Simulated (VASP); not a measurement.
The system is Al7InAs8.

```
Al In As
1.0
    11.44737    0.00000    0.00000
     0.00000   11.44737    0.00000
     0.00000    0.00000   11.44737
Al In As
28 4 32
Direct
  0.99742 0.00085 0.99821
  0.00304 0.00046 0.49905
  0.00117 0.50005 0.99915
  0.49974 0.99745 0.99890
  0.49937 0.50289 0.00120
  0.24979 0.24775 0.50070
  0.24982 0.75031 0.00187
  0.25113 0.74900 0.49923
  0.74737 0.24904 0.00153
  0.75014 0.24539 0.49888
  0.75252 0.74902 0.99884
  0.74988 0.74957 0.50131
  0.24897 0.99976 0.24866
  0.25002 0.00216 0.75156
  0.25134 0.50341 0.24825
  0.25037 0.49930 0.74945
  0.74812 0.99846 0.25001
  0.74843 0.00190 0.75079
  0.75077 0.49878 0.25281
  0.74689 0.50052 0.75067
  0.99963 0.24980 0.25026
  0.00067 0.24761 0.75002
  0.00199 0.74999 0.24654
  0.99558 0.74991 0.74931
  0.49983 0.25212 0.25021
  0.50003 0.25408 0.74831
  0.50429 0.75043 0.24964
  0.50454 0.74821 0.75071
  0.00152 0.49896 0.50108
  0.50061 0.00090 0.50012
  0.50190 0.49991 0.49855
  0.25000 0.24830 0.00181
  0.12339 0.12537 0.12529
  0.12655 0.12634 0.62532
  0.12488 0.62734 0.12637
  0.12400 0.62337 0.62522
  0.62520 0.12601 0.12475
  0.62736 0.12570 0.62182
  0.62454 0.62670 0.12329
  0.62429 0.62411 0.62436
  0.37704 0.37490 0.12406
  0.37582 0.37413 0.62700
  0.37440 0.87630 0.12631
  0.37449 0.87691 0.62484
  0.87588 0.37466 0.12845
  0.87652 0.37658 0.62477
  0.87346 0.87352 0.12362
  0.87875 0.87480 0.62398
  0.37429 0.12565 0.37409
  0.37546 0.12652 0.87521
  0.37773 0.62687 0.37755
  0.37435 0.62504 0.87390
  0.87533 0.12580 0.37515
  0.87294 0.12300 0.87459
  0.87598 0.62596 0.37471
  0.87244 0.62380 0.87452
  0.12242 0.37350 0.37529
  0.12593 0.37423 0.87548
  0.12238 0.87664 0.37535
  0.12345 0.87379 0.87384
  0.62822 0.37577 0.37560
  0.62760 0.37103 0.87618
  0.62460 0.87260 0.37211
  0.62748 0.87274 0.87289
```

| Quantity | Value |
| --- | --- |
| Program | VASP 6.6.1 |
| Task | relaxation of volume and atoms at fixed shape |
| Functional | PBEsol |
| Potentials or basis | VASP PAW PBE potentials, release 64 (Al, In_d, As) |
| Cutoff | 600 eV |
| k mesh | 1 × 1 × 1, shifted |
| Occupations | fermi-dirac, width 0.05 eV |
| Spin | no spin polarisation |

At the start: pressure 0.7 GPa; volume 23.44 Å³/atom.

Task: Where does the relaxation end?

Result: Over 12 steps the energy falls by 28.3 meV/atom and the volume is 23.52 Å³/atom (+0.4 %); space group Cm (No. 8, to 0.1 Å) before and after.

The path:
| step | energy change (eV) | largest force (eV/Å) | pressure (GPa) | volume (Å³) |
| --- | --- | --- | --- | --- |
| 1 | 0.0000 | 2.0198 | 0.72 | 1500.09 |
| 2 | -1.4401 | 0.5970 | -0.72 | 1522.96 |
| 3 | -1.5511 | 0.4502 | -1.17 | 1531.84 |
| 4 | -1.7329 | 0.1898 | 0.49 | 1494.66 |
| 5 | -1.7374 | 0.2021 | 0.25 | 1499.54 |
| 6 | -1.7797 | 0.1089 | 0.09 | 1502.70 |
| 7 | -1.7881 | 0.1315 | -0.01 | 1504.84 |
| 8 | -1.7998 | 0.0735 | -0.03 | 1505.08 |
| 9 | -1.8038 | 0.0615 | -0.04 | 1505.32 |
| 10 | -1.8072 | 0.0311 | 0.04 | 1503.69 |
| 11 | -1.8075 | 0.0354 | 0.06 | 1503.19 |
| 12 | -1.8086 | 0.0272 | -0.04 | 1505.53 |

Final structure:
```xyz
64
Lattice="11.4612 0.0000 0.0000 0.0000 11.4612 0.0000 0.0000 0.0000 11.4612" Properties=species:S:1:pos:R:3 pbc="T T T"
Al   11.4329   11.4367   11.4515
Al    0.0071   11.4593    5.7306
Al   11.4445    5.7486    0.0005
Al    5.7568   11.4340   11.4570
Al    5.7534    5.7566   11.4559
Al    2.8466    2.8441    5.7329
Al    2.8643    8.6002   11.4593
Al    2.8474    8.6194    5.7318
Al    8.5970    2.8623    0.0080
Al    8.6281    2.8363    5.7272
Al    8.6014    8.5918   11.4551
Al    8.6239    8.6171    5.7330
Al    2.8453   11.4387    2.8584
Al    2.8440   11.4423    8.6034
Al    2.8664    5.7606    2.8433
Al    2.8660    5.7504    8.6207
Al    8.6163   11.4575    2.8407
Al    8.6155   11.4598    8.6141
Al    8.6046    5.7355    2.8225
Al    8.5941    5.7255    8.6403
Al   11.4408    2.8460    2.8627
Al   11.4420    2.8414    8.6029
Al    0.0032    8.6204    2.8380
Al   11.4562    8.6145    8.6167
Al    5.7556    2.8664    2.8404
Al    5.7530    2.8664    8.6179
Al    5.7351    8.5995    2.8156
Al    5.7353    8.5949    8.6355
In    0.0055    5.7279    5.7314
In    5.7284   11.4601    5.7247
In    5.7388    5.7260    5.7215
In    2.8713    2.8594    0.0108
As    1.3413    1.3422    1.4859
As    1.4236    1.4218    7.1691
As    1.4239    7.1702    1.4182
As    1.4969    7.2414    7.2354
As    7.1661    1.4186    1.4221
As    7.2398    1.4952    7.2287
As    7.1725    7.1672    1.4116
As    7.2432    7.2353    7.2385
As    4.3870    4.3904    1.4917
As    4.2238    4.2241    7.2399
As    4.2954   10.0386    1.4174
As    4.2363    9.9548    7.2370
As   10.0407    4.2944    1.4222
As    9.9548    4.2326    7.2344
As   10.0221   10.0218    1.4111
As   10.0444   10.0443    7.1672
As    4.2298    1.5014    4.2102
As    4.3759    1.3448    9.9624
As    4.2310    7.2564    4.2308
As    4.3048    7.1608   10.0484
As   10.0362    1.4108    4.3006
As   10.0281    1.4278   10.0481
As    9.9726    7.2320    4.2169
As   10.0305    7.1701   10.0337
As    1.5048    4.2310    4.2126
As    1.3511    4.3650    9.9653
As    1.4225   10.0277    4.3034
As    1.4231   10.0327   10.0460
As    7.2642    4.2198    4.2269
As    7.1571    4.3013   10.0562
As    7.2321    9.9595    4.2166
As    7.1839   10.0230   10.0324
```

Caveat: the PAW data sets were made with another functional, which shifts forces and pressure a little.

Timing: the PBEsol cell relaxation behind this (64 atoms in its input) took 23 min of wall time on one NVIDIA H100 GPU, with one MPI rank of AMD EPYC 7R13 (Zen 3). The command was `mpirun -np 1 vasp_std > vasp.out`. The host and GPU were shared with other jobs, which can slow a run.
